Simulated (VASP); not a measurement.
# Sn4CO5 in VASP: a series of runs

The runs below take Sn4CO5 through single point, with PBE+D3(BJ).

Program: VASP 6.6.1. These are calculated values, not measurements. Logs are shortened: lines on timing, memory, paths and dates and some standing lists are left out, and cuts for length are marked.

### 1 The cell of the first run

The cell holds a slab with vacuum, 10 atoms: a = 3.836 Å, b = 6.114 Å, c = 23.272 Å, α = 90.00°, β = 90.00°, γ = 90.00°.

### 2 Single point, PBE+D3(BJ)

INCAR

```
SYSTEM = Sn4CO5
PREC = Accurate ; ENCUT = 520
EDIFF = 1E-7 ; ISMEAR = 0
SIGMA = 0.1 ; LREAL = .False.
LASPH = .True. ; NELM = 80
ALGO = Normal ; ISIF = 2
LWAVE = .False. ; LCHARG = .False.
LDIPOL = .True. ; IDIPOL = 3
DIPOL = 0.5 0.5 0.318 ; GGA = PE
IVDW = 12 ; NBANDS = 56
```

KPOINTS

```
Automatic mesh
0
Gamma
  7 5 1
  0 0 0
```

POSCAR

```
Sn4CO5
1.0
    3.8363720854      0.0000000000      0.0000000000
    0.0000000000      6.1139355937      0.0000000000
    0.0000000000      0.0000000000     23.2716647157
O Sn C
5 4 1
Direct
    0.0000000000      0.3937311051      0.1718828476
    0.5000000000      0.5905966576      0.2360622870
    0.0000000000      0.7891442786      0.2999263603
    0.5000000000      0.9914786678      0.3618849282
    1.0000000000      1.2414786678      0.4950941351
    0.5000000000      0.2462583311      0.2031056929
    0.0000000000      0.7380694316      0.2048394417
    0.5000000000      0.6484830883      0.3341121374
    0.0000000000      0.1189669940      0.3308043554
    1.0000000000      1.2414786678      0.5445104538
```

Potentials or basis: VASP PAW PBE potentials, release 64 (O, Sn_d, C).

On the command line:

```console
$ cat potpaw_PBE.64/O/POTCAR potpaw_PBE.64/Sn_d/POTCAR potpaw_PBE.64/C/POTCAR > POTCAR
$ mpirun -np 1 vasp_std > vasp.out
```

OUTCAR:

```text
SYSTEM = Sn4CO5
   PREC = Accurate
   ENCUT = 520
   EDIFF = 1E-7
   ISMEAR = 0
   LREAL = .False.
   LASPH = .True.
   NELM = 80
   ISIF = 2
   GGA = PE
   IVDW = 12
 IVDW          = 12

 ion  position               nearest neighbor table
   1  0.000  0.394  0.172-   6 2.24   6 2.24   7 2.24
   2  0.500  0.591  0.236-   7 2.24   7 2.24   6 2.24   8 2.31
   3  0.000  0.789  0.300-   9 2.14   7 2.23   8 2.25   8 2.25
   4  0.500  0.991  0.362-   9 2.19   9 2.19   8 2.19
   5  0.000  0.241  0.495-  10 1.15
   6  0.500  0.246  0.203-   1 2.24   1 2.24   2 2.24   7 3.57   7 3.57   9 3.62   9 3.62   7 3.65
                             7 3.65
   7  0.000  0.738  0.205-   3 2.23   2 2.24   2 2.24   1 2.24   6 3.57   6 3.57   8 3.61   8 3.61
                             6 3.65   6 3.65   9 3.74
   8  0.500  0.648  0.334-   4 2.19   3 2.25   3 2.25   2 2.31   9 3.46   9 3.46   7 3.61   7 3.61

   9  0.000  0.119  0.331-   3 2.14   4 2.19   4 2.19   8 3.46   8 3.46   6 3.62   6 3.62   7 3.74

  10  0.000  0.241  0.545-   5 1.15

  LATTYP: Found a simple orthorhombic cell.
 ALAT       =     3.8363720854
 B/A-ratio  =     1.5936763843
 C/A-ratio  =     6.0660603814

  Lattice vectors:

 A1 = (   3.8363720854,   0.0000000000,   0.0000000000)
 A2 = (   0.0000000000,   6.1139355937,   0.0000000000)
 A3 = (   0.0000000000,   0.0000000000,  23.2716647157)

Analysis of symmetry for initial positions (statically):
=====================================================================
 Subroutine PRICEL returns:
 Original cell was already a primitive cell.

 Routine SETGRP: Setting up the symmetry group for a
 simple orthorhombic supercell.

 Subroutine GETGRP returns: Found  2 space group operations
 (whereof  2 operations were pure point group operations)
 out of a pool of  8 trial point group operations.

The static configuration has the point symmetry C_1h.

Analysis of symmetry for dynamics (positions and initial velocities):
=====================================================================
 Subroutine PRICEL returns:
 Original cell was already a primitive cell.

 Routine SETGRP: Setting up the symmetry group for a
 simple orthorhombic supercell.

 Subroutine GETGRP returns: Found  2 space group operations
 (whereof  2 operations were pure point group operations)
 out of a pool of  8 trial point group operations.

The dynamic configuration has the point symmetry C_1h.

 Subroutine INISYM returns: Found  2 space group operations
 (whereof  2 operations are pure point group operations),
 and found     1 'primitive' translations

----------------------------------------------------------------------------------------

                                     Primitive cell

  volume of cell :     545.8446

  direct lattice vectors                    reciprocal lattice vectors
     3.836372085  0.000000000  0.000000000     0.260662933  0.000000000  0.000000000
     0.000000000  6.113935594  0.000000000     0.000000000  0.163560768  0.000000000
     0.000000000  0.000000000 23.271664716     0.000000000  0.000000000  0.042970712

  length of vectors
     3.836372085  6.113935594 23.271664716     0.260662933  0.163560768  0.042970712

  position of ions in fractional coordinates (direct lattice)
     0.000000000  0.393731105  0.171882848
     0.500000000  0.590596658  0.236062287
     0.000000000  0.789144279  0.299926360
     0.500000000  0.991478668  0.361884928
     0.000000000  0.241478668  0.495094135
     0.500000000  0.246258331  0.203105693
     0.000000000  0.738069432  0.204839442
     0.500000000  0.648483088  0.334112137
     0.000000000  0.118966994  0.330804355
     0.000000000  0.241478668  0.544510454

  ion indices of the primitive-cell ions
   primitive index   ion index
                 1           1
                 2           2
                 3           3
                 4           4
                 5           5
                 6           6
                 7           7
                 8           8
                 9           9
                10          10

----------------------------------------------------------------------------------------

 KPOINTS: Automatic mesh

Automatic generation of k-mesh.
 Grid dimensions read from file:
 generate k-points for:    7    5    1

 Generating k-lattice:

  Cartesian coordinates                     Fractional coordinates (reciprocal lattice)
     0.037237562  0.000000000  0.000000000     0.142857143  0.000000000  0.000000000
     0.000000000  0.032712154  0.000000000     0.000000000  0.200000000  0.000000000
     0.000000000  0.000000000  0.042970712     0.000000000  0.000000000  1.000000000

  Length of vectors
     0.037237562  0.032712154  0.042970712

  Shift w.r.t. Gamma in fractional coordinates (k-lattice)
     0.000000000  0.000000000  0.000000000

 Subroutine IBZKPT returns following result:
 ===========================================

 Found     12 irreducible k-points:

 Following reciprocal coordinates:
            Coordinates               Weight
  0.000000  0.000000  0.000000      1.000000
  0.142857  0.000000  0.000000      2.000000
  0.285714  0.000000  0.000000      2.000000
  0.428571  0.000000  0.000000      2.000000
  0.000000  0.200000  0.000000      2.000000
  0.142857  0.200000  0.000000      4.000000
  0.285714  0.200000  0.000000      4.000000
  0.428571  0.200000  0.000000      4.000000
  0.000000  0.400000  0.000000      2.000000
  0.142857  0.400000  0.000000      4.000000
  0.285714  0.400000  0.000000      4.000000
  0.428571  0.400000  0.000000      4.000000
   k-points           NKPTS =     12   k-points in BZ     NKDIM =     12   number of bands    NBANDS=     56
   number of dos      NEDOS =    301   number of ions     NIONS =     10
   total plane-waves  NPLWV = 259200
   dimension x,y,z NGX =    30 NGY =   48 NGZ =  180
   dimension x,y,z NGXF=    60 NGYF=   96 NGZF=  360
   ions per type =               5   4   1
   NGX,Y,Z   is equivalent  to a cutoff of  13.00, 13.05, 12.86 a.u.
   NGXF,Y,Z  is equivalent  to a cutoff of  26.00, 26.10, 25.72 a.u.
 SYSTEM =  Sn4CO5
   PREC   = accura    normal or accurate (medium, high low for compatibility)
   ISTART =      0    job   : 0-new  1-cont  2-samecut
   ICHARG =      2    charge: 1-file 2-atom 10-const
   ISPIN  =      1    spin polarized calculation?
   LNONCOLLINEAR =      F non collinear calculations
   LSORBIT =      F    spin-orbit coupling
   LASPH  =      T    aspherical Exc in radial PAW
   ENCUT  =  520.0 eV  38.22 Ry    6.18 a.u.   7.13 11.37 43.27*2*pi/ulx,y,z
   NELM   =     80;   NELMIN=  2; NELMDL= -5     # of ELM steps
   EDIFF  = 0.1E-06   stopping-criterion for ELM
   LREAL  =      F    real-space projection
   EDIFFG = 0.1E-05   stopping-criterion for IOM
   NSW    =      0    number of steps for IOM
   IBRION =     -1    ionic relax: 0-MD 1-quasi-New 2-CG
   NFREE  =      0    steps in history (QN), initial steepest desc. (CG)
   ISIF   =      2    stress and relaxation
   ISYM   =      2    0-nonsym 1-usesym 2-fastsym
   POTIM  = 0.5000    time-step for ionic-motion
   TEBEG  =    0.0;   TEEND  =   0.0 temperature during run
   PSTRESS=    0.0 pullay stress
   NELECT =      90.0000    total number of electrons
   NUPDOWN=      -1.0000    fix difference up-down
   EMIN   =  10.00;   EMAX   =-10.00  energy-range for DOS
   EFERMI =   0.00;   METHOD = LEGACY
   ISMEAR =     0;   SIGMA  =   0.10  broadening in eV -4-tet -1-fermi 0-gaus
   EFERMI_NEDOS =   21; number of points for ismear=-14 and -15
   IALGO  =     38    algorithm
   IMIX   =      4    mixing-type and parameters
     AMIX     =   0.40;   BMIX     =  1.00
     AMIX_MAG =   1.60;   BMIX_MAG =  1.00
  volume/ion in A,a.u.               =      54.58       368.35
  Fermi-wavevector in a.u.,A,eV,Ry     =   0.897703  1.696413 10.964535  0.805871
  Thomas-Fermi vector in A             =   2.020320
   LORBIT       =      0    0 simple, 1 ext, 2 COOP (PROOUT), +10 PAW based schemes
   GGA     = PE    functional components
   LHFCALC =     F    Hartree Fock is set to
   AEXX    =    0.0000 exact exchange contribution
   IVDW    =    12    specifies the selected vdW correction
   LEPSILON=     F    determine dielectric tensor
   LRPA    =     F    only Hartree local field effects (RPA)
 non-spin polarized calculation
 Gauss-broadening in eV      SIGMA  =   0.10
  energy-cutoff  :      520.00
  volume of cell :      545.84
 maximum number of plane-waves:     14732
 NGX is ok and might be reduce to    30

 dipolmoment           0.000000      0.000000      0.000016 electrons x Angstroem

 number of electron      90.0000015 magnetization

 dipolmoment           0.000000      0.000000     -0.011927 electrons x Angstroem

 Free energy of the ion-electron system (eV)
  ---------------------------------------------------
  ext. energy  EPLUGINS =         0.00000000
  ---------------------------------------------------
  free energy    TOTEN  =       -59.07794801 eV

  energy without entropy =      -59.07794801  energy(sigma->0) =      -59.07794801

 E-fermi :  -0.8890     XC(G=0):  -3.8822

 val. band max:       -1.3565609361   @ k =   0.0000   0.0000   0.0000
 cond. band min:      -0.4436234856   @ k =   0.0000   0.2000   0.0000
 fundamental gap:      0.9129374505
 Fermi energy:        -0.8889922427

 k-point     1 :       0.0000    0.0000    0.0000
  band No.  band energies     occupation
      1     -26.2725      2.00000
      2     -23.0405      2.00000
      3     -22.9122      2.00000
      4     -22.8809      2.00000
      5     -22.8352      2.00000
      6     -22.7735      2.00000
[... 697 lines left out ...]
     55       3.7611      0.00000
     56       4.3058      0.00000

------------------------ aborting loop because EDIFF is reached ----------------------------------------

 vacuum level on the upper side and lower side of the slab       (xc-potential included)        -0.115        -0.024

 Edisp (eV)   -1.28936

 E8    (eV) :    -0.5688

  FORCE on cell =-STRESS in cart. coord.  units (eV):
  Direction    XX          YY          ZZ          XY          YZ          ZX
  --------------------------------------------------------------------------------------
  -------------------------------------------------------------------------------------
  Total      -4.60813    -1.53444    -1.00914     0.00000     0.02008     0.00000
  in kB     -13.52590    -4.50392    -2.96204     0.00000     0.05895     0.00000
  external pressure =       -7.00 kB  Pullay stress =        0.00 kB

 VOLUME and BASIS-vectors are now :
 -----------------------------------------------------------------------------
  energy-cutoff  :      520.00
  volume of cell :      545.84
      direct lattice vectors                 reciprocal lattice vectors
     3.836372085  0.000000000  0.000000000     0.260662933  0.000000000  0.000000000
     0.000000000  6.113935594  0.000000000     0.000000000  0.163560768  0.000000000
     0.000000000  0.000000000 23.271664716     0.000000000  0.000000000  0.042970712

 POSITION                                       TOTAL-FORCE (eV/Angst)
 -----------------------------------------------------------------------------------
      0.00000      2.40725      4.00000         0.000000     -0.330934      0.307728
      1.91819      3.61087      5.49356         0.000000     -0.244808      0.383271
      0.00000      4.82478      6.97979         0.000000     -0.017114      0.002535
      1.91819      6.06184      8.42166         0.000000     -0.012086      0.036853
      0.00000      1.47639     11.52166         0.000000      0.007622      0.692928
      1.91819      1.50561      4.72661         0.000000      1.259601     -0.110053
      0.00000      4.51251      4.76695         0.000000     -0.680083     -0.633336
      1.91819      3.96478      7.77535         0.000000     -0.076645      0.050989
      0.00000      0.72736      7.69837         0.000000      0.100207      0.013555
      0.00000      1.47639     12.67166         0.000000     -0.005760     -0.744471
 -----------------------------------------------------------------------------------
    total drift:                                0.000000      0.000299      0.000115

  FREE ENERGIE OF THE ION-ELECTRON SYSTEM (eV)
  ---------------------------------------------------
  free  energy   TOTEN  =       -60.3673077839 eV

  energy  without entropy=      -60.3673077839  energy(sigma->0) =      -60.36730778

 vacuum level on the upper side and lower side of the slab         3.206         3.296
```

Run time: 17 min. Hardware: 1 thread of Oxide Virtual Turin-like, shared host; peak memory 0.7 GiB.

Results:

```
Free energy                : -60.3673 eV
Largest force              : 1.264 eV/Å
Band gap on the k mesh     : 0.91 eV (least direct gap 0.96 eV)
Dispersion energy per atom : -0.129 eV
```

Forces in eV/Å, atoms in the order of the input:
```
O    0.000 -0.331  0.308
O    0.000 -0.245  0.383
O    0.000 -0.017  0.003
O    0.000 -0.012  0.037
O    0.000  0.008  0.693
Sn   0.000  1.260 -0.110
Sn   0.000 -0.680 -0.633
Sn   0.000 -0.077  0.051
Sn   0.000  0.100  0.014
C    0.000 -0.006 -0.744
```

Caveat: spin-orbit coupling is left out, which moves the levels of the heavy elements.

### 3 Single point, PBE+D3(BJ)

INCAR

```
ALGO = Normal ; DIPOL = 0.5 0.5 0.318
EDIFF = 1E-6 ; ENCUT = 520
GGA = PE ; IDIPOL = 3
ISIF = 2 ; ISMEAR = 0
IVDW = 12 ; LASPH = True
LCHARG = False ; LDIPOL = True
LREAL = False ; LWAVE = False
NBANDS = 56 ; NELM = 80
PREC = Accurate ; SIGMA = 0.1
```

KPOINTS

```
k-points
0
Gamma
  7 5 1
```

Edit POSCAR of step 2 so:

```diff
@@ -12,3 +12,3 @@
     0.5000000000      0.9914786678      0.3618849282
-    1.0000000000      1.2414786678      0.4950941351
+    1.0000000000      1.7414786678      0.4950941351
     0.5000000000      0.2462583311      0.2031056929
@@ -17,2 +17,2 @@
     0.0000000000      0.1189669940      0.3308043554
-    1.0000000000      1.2414786678      0.5445104538
+    1.0000000000      1.7414786678      0.5445104538
```

Potentials or basis: VASP PAW PBE potentials, release 64 (O, Sn_d, C).

On the command line:

```console
$ cat potpaw_PBE.64/O/POTCAR potpaw_PBE.64/Sn_d/POTCAR potpaw_PBE.64/C/POTCAR > POTCAR
$ mpirun -np 1 vasp_std > vasp.out
```

Run time: 15 min. Hardware: 1 thread of Oxide Virtual Turin-like, shared host; peak memory 0.66 GiB.

Results (log left out):

```yaml
Free_energy: -60.3663 eV
Largest_force: 1.267 eV/Å
Band_gap_on_the_k_mesh: 0.90 eV (least direct gap 0.94 eV)
Dispersion_energy_per_atom: -0.129 eV
```

Forces on the atoms (eV/Å):
```
O    0.000 -0.332  0.308
O    0.000 -0.247  0.370
O    0.000 -0.004 -0.003
O    0.000  0.007  0.036
O    0.000 -0.008  0.691
Sn   0.000  1.262 -0.108
Sn   0.000 -0.680 -0.630
Sn   0.000 -0.078  0.080
Sn   0.000  0.074 -0.004
C    0.000  0.006 -0.741
```

Levels at points of the mesh, in eV from the valence-band top:
```csv
k point,band 41,band 42,band 43,band 44,band 45,band 46,band 47,band 48,band 49,band 50
"(0.00, 0.00, 0.00)",-2.61,-2.24,-2.22,-0.72,0.00,0.94,2.02,2.14,2.59,2.93
```

Caveat: spin-orbit coupling is left out, which moves the levels of the heavy elements.
